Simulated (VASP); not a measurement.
# TiCo3 (Pm-3m) in VASP: a series of runs, part 2 of 2

VASP 6.6.1. The steps go on from the part before.

## Step 3: Single point, PBEsol (10.70 Å³/atom)

This run uses another cell than the first one, of 10.70 Å³/atom.

Input file INCAR:

```
SYSTEM = TiCo3
  PREC = Accurate
  ENCUT = 520
  EDIFF = 1E-6
  ISMEAR = -1
  SIGMA = 0.05
  LREAL = .FALSE.
  LASPH = .TRUE.
  NELM = 60
  ALGO = Normal
  ISIF = 2
  LWAVE = .FALSE.
  LCHARG = .FALSE.
  GGA = PS
  NBANDS = 28
```

Input file KPOINTS:

```
Automatic mesh
0
G
  10 10 10
  0 0 0
```

Input file POSCAR:

```
TiCo3
1.0
    3.4981019942      0.0000000000      0.0000000000
    0.0000000000      3.4981019942      0.0000000000
    0.0000000000      0.0000000000      3.4981019942
Ti Co
1 3
Direct
    0.0000000000      0.0000000000      0.0000000000
    0.0000000000      0.5000000000      0.5000000000
    0.5000000000      0.0000000000      0.5000000000
    0.5000000000      0.5000000000      0.0000000000
```

Potentials or basis: VASP PAW PBE potentials, release 64 (Ti_sv, Co).

The run is started by

```console
> cat potpaw_PBE.64/Ti_sv/POTCAR potpaw_PBE.64/Co/POTCAR > POTCAR
> mpirun -np 1 vasp_std > vasp.out
```

OUTCAR:

```text
SYSTEM = TiCo3
   PREC = Accurate
   ENCUT = 520
   EDIFF = 1E-6
   ISMEAR = -1
   LREAL = .FALSE.
   LASPH = .TRUE.
   NELM = 60
   ISIF = 2
   GGA = PS

 ion  position               nearest neighbor table
   1  0.000  0.000  0.000-   2 2.47   3 2.47   4 2.47   2 2.47   3 2.47   2 2.47   4 2.47   2 2.47
                             3 2.47   4 2.47   3 2.47   4 2.47
   2  0.000  0.500  0.500-   1 2.47   3 2.47   4 2.47   1 2.47   4 2.47   1 2.47   3 2.47   1 2.47
                             3 2.47   4 2.47   4 2.47   3 2.47
[... 948 lines left out ...]
  Direction    XX          YY          ZZ          XY          YZ          ZX
  --------------------------------------------------------------------------------------
  -------------------------------------------------------------------------------------
  Total        1.4364386      1.4364386      1.4364386      0.0000000      0.0000000     -0.0000000
  in kB       53.7650721     53.7650721     53.7650721      0.0000000      0.0000000     -0.0000000
  external PRESSURE =      53.7650721 kB  Pullay stress =       0.0000000 kB

 VOLUME and BASIS-vectors are now :
 -----------------------------------------------------------------------------
  energy-cutoff  :      520.00
  volume of cell :       42.81
      direct lattice vectors                 reciprocal lattice vectors
     3.498101994  0.000000000  0.000000000     0.285869309  0.000000000  0.000000000
     0.000000000  3.498101994  0.000000000     0.000000000  0.285869309  0.000000000
     0.000000000  0.000000000  3.498101994     0.000000000  0.000000000  0.285869309

 POSITION                                       TOTAL-FORCE (eV/Angst)
 -----------------------------------------------------------------------------------
      0.00000      0.00000      0.00000         0.000000      0.000000      0.000000
      0.00000      1.74905      1.74905         0.000000      0.000000      0.000000
      1.74905      0.00000      1.74905         0.000000      0.000000      0.000000
      1.74905      1.74905      0.00000         0.000000      0.000000      0.000000
 -----------------------------------------------------------------------------------
    total drift:                                0.000000      0.000000      0.000000

  FREE ENERGIE OF THE ION-ELECTRON SYSTEM (eV)
  ---------------------------------------------------
  free  energy   TOTEN  =       -32.7192929467 eV

  energy  without entropy=      -32.6779534318  energy(sigma->0) =      -32.69862319
```

OSZICAR:

```text
N       E                     dE             d eps       ncg     rms          rms(c)
DAV:   1     0.315630333430E+03    0.31563E+03   -0.17569E+04  3144   0.186E+03
DAV:   2    -0.131408957428E+02   -0.32877E+03   -0.31702E+03  3140   0.411E+02
DAV:   3    -0.372006896836E+02   -0.24060E+02   -0.23063E+02  4008   0.130E+02
DAV:   4    -0.381911747850E+02   -0.99049E+00   -0.98521E+00  3928   0.238E+01
DAV:   5    -0.382178858222E+02   -0.26711E-01   -0.26707E-01  3676   0.366E+00    0.248E+01
DAV:   6    -0.386985150346E+02   -0.48063E+00   -0.53426E+01  3312   0.966E+01    0.205E+01
DAV:   7    -0.335208909836E+02    0.51776E+01   -0.38987E+01  3808   0.618E+01    0.100E+01
DAV:   8    -0.327784152444E+02    0.74248E+00   -0.28108E+00  4448   0.199E+01    0.309E+00
DAV:   9    -0.327292920291E+02    0.49123E-01   -0.16022E-01  3808   0.421E+00    0.202E+00
DAV:  10    -0.327237357916E+02    0.55562E-02   -0.18947E-01  3772   0.415E+00    0.759E-01
DAV:  11    -0.327207610984E+02    0.29747E-02   -0.13138E-02  3624   0.123E+00    0.375E-01
DAV:  12    -0.327193922757E+02    0.13688E-02   -0.39012E-03  3836   0.614E-01    0.785E-02
DAV:  13    -0.327192950161E+02    0.97260E-04   -0.60293E-04  3564   0.216E-01    0.198E-02
DAV:  14    -0.327193001666E+02   -0.51505E-05   -0.15135E-05  4028   0.332E-02    0.238E-02
DAV:  15    -0.327192927622E+02    0.74043E-05   -0.38026E-05  3556   0.682E-02    0.541E-03
DAV:  16    -0.327192929467E+02   -0.18449E-06   -0.24820E-06  2836   0.129E-02
   1 F= -.32719293E+02 E0= -.32698623E+02  d E =-.413395E-01
```

stdout:

```text
POSCAR found type information on POSCAR TiCo
 POSCAR found :  2 types and       4 ions
 scaLAPACK will be used
 -----------------------------------------------------------------------------
|                                                                             |
|                                                                             |
|     You enforced a specific xc type in the INCAR file but a different       |
|     I HOPE YOU KNOW WHAT YOU ARE DOING!                                     |
|                                                                             |
 -----------------------------------------------------------------------------

 LDA part: xc-table for (Slater+PW92), standard interpolation
 POSCAR, INCAR and KPOINTS ok, starting setup
 FFT: planning ... GRIDC
 FFT: planning ... GRID_SOFT
 FFT: planning ... GRID
 WAVECAR not read
 entering main loop
```

Wall time 1.8 min (1 thread of Intel Xeon 8259CL, shared host); peak memory 0.2 GiB.

What came out:

```
Free energy            : -32.7193 eV
Pressure               : 5.4 GPa
Band gap on the k mesh : zero (an odd number of electrons rules out a gap without spin polarisation)
```

Caveat: the cell stands under pressure; the PAW data sets were made with another functional, which shifts forces and pressure a little; the run has no spin polarisation.

## Step 4: Single point, PBEsol (12.07 Å³/atom)

This run uses another cell than the first one, of 12.07 Å³/atom.

Input file INCAR:

```
  ALGO = Normal
  EDIFF = 1E-6
  ENCUT = 520
  GGA = PS
  ISIF = 2
  ISMEAR = -1
  LASPH = True
  LCHARG = True
  LELF = True
  LREAL = False
  LVHAR = True
  LWAVE = False
  NBANDS = 28
  NELM = 80
  PREC = Accurate
  SIGMA = 0.05
```

Input file KPOINTS:

```
k-points
0
Gamma
  10 10 10
```

Input file POSCAR:

```
TiCo3
1.0
    3.6410373889      0.0000000000      0.0000000000
    0.0000000000      3.6410373889      0.0000000000
    0.0000000000      0.0000000000      3.6410373889
Ti Co
1 3
Direct
    0.0000000000      0.0000000000      0.0000000000
    0.0000000000      0.5000000000      0.5000000000
    0.5000000000      0.0000000000      0.5000000000
    0.5000000000      0.5000000000      0.0000000000
```

The run is started by

```console
> cat potpaw_PBE.64/Ti_sv/POTCAR potpaw_PBE.64/Co/POTCAR > POTCAR
> mpirun -np 1 vasp_std > vasp.out
```

Run time: 97 s. Hardware: 1 thread of Intel Xeon 8259CL, shared host; peak memory 0.2 GiB.

It converged, with:

| Item | Value |
| --- | --- |
| Free energy | -32.4413 eV |
| Pressure | -19.0 GPa |
| Band gap on the k mesh | zero (an odd number of electrons rules out a gap without spin polarisation) |

Levels at points of the mesh, in eV from the Fermi level:
```tsv
k point	band 16	band 17	band 18	band 19	band 20	band 21	band 22	band 23	band 24	band 25
(0.00, 0.00, 0.00)	-0.05	0.42	0.63	0.63	0.63	2.38	2.38	3.17	3.17	3.17
(0.50, 0.00, 0.00)	-0.64	-0.51	-0.51	-0.44	0.10	0.63	1.15	1.15	1.82	2.31
(0.50, 0.50, 0.00)	-1.12	-0.79	-0.71	-0.71	-0.33	-0.31	1.62	1.62	1.98	1.98
(0.50, 0.50, 0.50)	-0.85	0.06	0.44	0.44	0.44	0.74	0.74	0.74	2.03	2.03
```

Caveat: the cell stands under tension; the PAW data sets were made with another functional, which shifts forces and pressure a little; the run has no spin polarisation. Spin polarisation is off, so any magnetic state and its effect on volume and gap are missing.

## Step 5: Single point, PBEsol (12.75 Å³/atom)

This run uses another cell than the first one, of 12.75 Å³/atom.

Input file INCAR:

```
SYSTEM = TiCo3
PREC = Accurate
ENCUT = 520
EDIFF = 1E-6
ISMEAR = -1
SIGMA = 0.05
LREAL = .FALSE.
LASPH = .TRUE.
NELM = 80
ALGO = Normal
ISIF = 2
LWAVE = .FALSE.
LCHARG = .FALSE.
GGA = PS
NBANDS = 28
```

Input file KPOINTS:

```
regular mesh
0
G
  10 10 10
  0 0 0
```

Input file POSCAR:

```
TiCo3
1.0
    3.7084792875      0.0000000000      0.0000000000
    0.0000000000      3.7084792875      0.0000000000
    0.0000000000      0.0000000000      3.7084792875
Ti Co
1 3
Direct
    0.0000000000      0.0000000000      0.0000000000
    0.0000000000      0.5000000000      0.5000000000
    0.5000000000      0.0000000000      0.5000000000
    0.5000000000      0.5000000000      0.0000000000
```

The run is started by

```console
> cat potpaw_PBE.64/Ti_sv/POTCAR potpaw_PBE.64/Co/POTCAR > POTCAR
> mpirun -np 1 vasp_std > vasp.out
```

Wall time 1.7 min (1 thread of Intel Xeon 8259CL, shared host); peak memory 0.21 GiB.

It converged, with:

- Free energy: -32.0540 eV
- Pressure: -26.2 GPa
- Band gap on the k mesh: zero (an odd number of electrons rules out a gap without spin polarisation)

Levels at points of the mesh, in eV from the Fermi level:
```
           k point  band 17  band 18  band 19  band 20  band 21  band 22  band 23  band 24
(0.00, 0.00, 0.00)     0.39     0.58     0.58     0.58     2.21     2.21     3.02     3.02
(0.50, 0.00, 0.00)    -0.48    -0.48    -0.40     0.09     0.58     1.08     1.08     1.70
(0.50, 0.50, 0.00)    -0.73    -0.65    -0.65    -0.30    -0.29     1.52     1.52     1.81
(0.50, 0.50, 0.50)     0.13     0.40     0.40     0.40     0.68     0.68     0.68     1.87
```

Caveat: the cell stands under tension; the PAW data sets were made with another functional, which shifts forces and pressure a little; the run has no spin polarisation. Spin polarisation is off, so any magnetic state and its effect on volume and gap are missing.

## Step 6: Overview

```csv
cell,gap on the mesh (eV),pressure (GPa)
"a = 3.422 Å, 4 atoms",none,25.4
"a = 3.498 Å, 4 atoms",none,5.4
"a = 3.641 Å, 4 atoms",none,-19.0
"a = 3.708 Å, 4 atoms",none,-26.2
```

Alike in all rows: task single point; level PBEsol; potentials or basis VASP PAW PBE potentials, release 64 (Ti_sv, Co); no spin polarisation; k mesh 10 × 10 × 10; cutoff (eV) 520; smearing fermi-dirac 0.05 eV.

Caveats: the PAW data sets were made with another functional, which shifts forces and pressure a little; the run has no spin polarisation; the cell stands under pressure (at least some runs); the cell stands under tension (at least some runs).

Total energies depend on the potentials used, so only differences within one code and one set of settings carry meaning.
